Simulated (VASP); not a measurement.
DyMgF, 3 atoms in the cell. Symmetry: C2/m, No. 12, monoclinic system. Conventional cell: a = 4.021 Å, b = 4.277 Å, c = 6.198 Å, α = 90.00°, β = 91.67°, γ = 90.00°. Within 4.4 Å of Dy (site symmetry 2/m) lie 8 Dy at 2.94 to 4.28 Å and 10 F at 3.10 to 4.31 Å and 8 Mg at 3.64 to 3.77 Å. Within 2.7 Å of Mg (site symmetry 2/m) lie 4 F at 2.01 to 2.14 Å. F (site symmetry 2/m) has 4 Mg at 2.01 to 2.14 Å within 2.7 Å. The cell was generated, and may not be a known phase.

```yaml
Program: VASP 6.6.1
Task: relaxation of cell and atoms
Functional: PBE
Potentials_or_basis: VASP PAW PBE potentials, release 64 (Dy_3, Mg, F), 4f in core
Cutoff: 600 eV
k_mesh: 7 × 7 × 3
Occupations: gaussian, width 0.2 eV
Spin: no spin polarisation
Dipole_correction: no
Further_INCAR_settings: ALGO = Normal; EDIFF = 1e-07; IBRION = 2; EDIFFG = -0.08; NSW = 36; ISIF = 3
```

Potentials or basis: VASP PAW PBE potentials, release 64 (Dy_3, Mg, F), 4f in core.

Launch:

```console
$ cat potpaw_PBE.64/Dy_3/POTCAR potpaw_PBE.64/Mg/POTCAR potpaw_PBE.64/F/POTCAR > POTCAR
$ mpirun -np 1 vasp_std > vasp.out
```

Hardware: 1 thread of Intel(R) Xeon(R) Platinum 8488C (Sapphire Rapids) (shared host).

Task: Estimate the wall time of this run.

Result: Wall time 2.9 min on 1 thread of Intel(R) Xeon(R) Platinum 8488C (Sapphire Rapids), with other jobs on the host, peak memory 0.22 GiB. Counts: scf iterations 99, k points 44, ion steps 10.
